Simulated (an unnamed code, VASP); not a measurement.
## ScHO2: VASP beside the unnamed code

```
Sc H O
1.0
     1.58306    0.91398    4.45635
    -1.58306    0.91398    4.45635
     0.00000   -1.82796    4.45635
Sc H O
1 1 2
Direct
  0.00000 0.00000 0.00000
  0.50000 0.50000 0.50000
  0.59030 0.59030 0.59030
  0.40970 0.40970 0.40970
```

Alike in both runs: functional LDA; k mesh 6 × 6 × 6; occupations gaussian, width 0.1 eV; no spin polarisation.

The unnamed code relaxed the structure, and its values are those at the end. VASP's run is a single point on that final structure, the one shown.

|  | VASP | unnamed code |
| --- | --- | --- |
| version | VASP 6.6.1 | unnamed code |
| potentials or method | VASP PAW LDA potentials, release 64 (Sc_sv, H_h, O_h) | scalar-relativistic, plane waves, PAW |
| plane-wave cutoff (eV) | 1340 | 420 |
| valence electrons in the cell | 24 | 24 |

VASP gave:

- gap on the k mesh at the Fermi level (eV): 4.07
- least direct gap on the mesh (eV): 4.46
- pressure (GPa): 0.8
- rms of the force components (eV/Å): 0.041

**Question.** What did the unnamed code give for the same quantities?

**Answer.** gap on the k mesh at the Fermi level (eV): 4.09; least direct gap on the mesh (eV): 4.48; pressure (GPa): -0.3; rms of the force components (eV/Å): 0.012.

LDA's correlation is that of Perdew and Zunger in VASP and of Perdew and Wang (1992) in the unnamed code.

How long it took:

- unnamed code: 6.1 s of wall time on 1 thread of an Arm Neoverse V1, started by `dft run input.yaml --threads 1 --pin off --max-ram 2560MiB --backend cpu --events-out ev --progress --plain --runs-dir out`.

Each run was timed once on a host shared with other jobs, which can slow it. The unnamed code's time covers its whole relaxation, of 4 steps. The unnamed code was a development build. These times show the scale of the cost.
